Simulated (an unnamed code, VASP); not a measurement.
# One calculation of Si, two programs

Contents of INCAR:

```
PREC = Accurate ; ENCUT = 500
EDIFF = 1E-6 ; ISMEAR = -1
SIGMA = 0.01 ; LREAL = False
LASPH = True ; NELM = 120
ALGO = Normal ; ISIF = 2
LWAVE = False ; LCHARG = True
LELF = True ; LVHAR = True
NBANDS = 11 ; GGA_COMPAT = False
```

File KPOINTS:

```
Automatic mesh
0
Gamma
  10 10 10
```

The input POSCAR:

```
Si
1.0
    0.0000000000      2.7016643793      2.7016643793
    2.7016643793      0.0000000000      2.7016643793
    2.7016643793      2.7016643793      0.0000000000
Si
2
Direct
    0.5000000000      0.5000000000      0.5000000000
    0.7500000000      0.7500000000      0.7500000000
```

Input for the unnamed code:

```yaml
crystal:
  lattice:
    - [0.0, 2.7016643793, 2.7016643793]
    - [2.7016643793, 0.0, 2.7016643793]
    - [2.7016643793, 2.7016643793, 0.0]
  atoms:
    - { symbol: Si, position: [0.5, 0.5, 0.5] }
    - { symbol: Si, position: [0.75, 0.75, 0.75] }
hamiltonian:
  xc: lda
  pseudopotentials:
    kind: paw
    paw:
      Si: "pseudopotentials/Si.paw"
basis:
  ecutwfc: 420
  fft_grid_basis: typed
kpoints:
  mp_grid: { grid: [10, 10, 10], shift: [0, 0, 0] }
magnetization:
  spin_polarized: false
scf:
  occupations: { method: fermi_dirac, width: 0.01 }
  lower_state_search: "off"
output:
  stress: true
```

Alike in both runs: task single point; functional LDA; k mesh 10 × 10 × 10; occupations fermi-dirac, width 0.01 eV; no spin polarisation.

```csv
,VASP,unnamed code
version,VASP 6.6.1,unnamed code
potentials or method,"VASP PAW LDA potentials, release 64 (Si), cutoff 500 eV","plane waves (420 eV) with PAW, scalar-relativistic"
valence electrons in the cell,8,8
```

```csv
,VASP,unnamed code,unnamed code less VASP
pressure (GPa),0.0,-0.1,-0.04
```

LDA's correlation is that of Perdew and Zunger in VASP and of Perdew and Wang (1992) in the unnamed code.

Time and hardware:

|  | unnamed code | VASP |
| --- | --- | --- |
| wall time | 0.69 s | not given |
| run on | 2 threads | 1 core |
| processor | Arm Neoverse V1 | Intel Xeon 6975P-C |
| launch command | `dft run input.yaml --threads 2 --pin off --max-ram 5120MiB --backend cpu --events-out ev --progress --plain --runs-dir out` | `mpirun -np 1 vasp_std > vasp.out` |

Each time is that of a single run on a shared host, so it is rough. A run may also have computed things that aren't shown. The unnamed code was a development build.
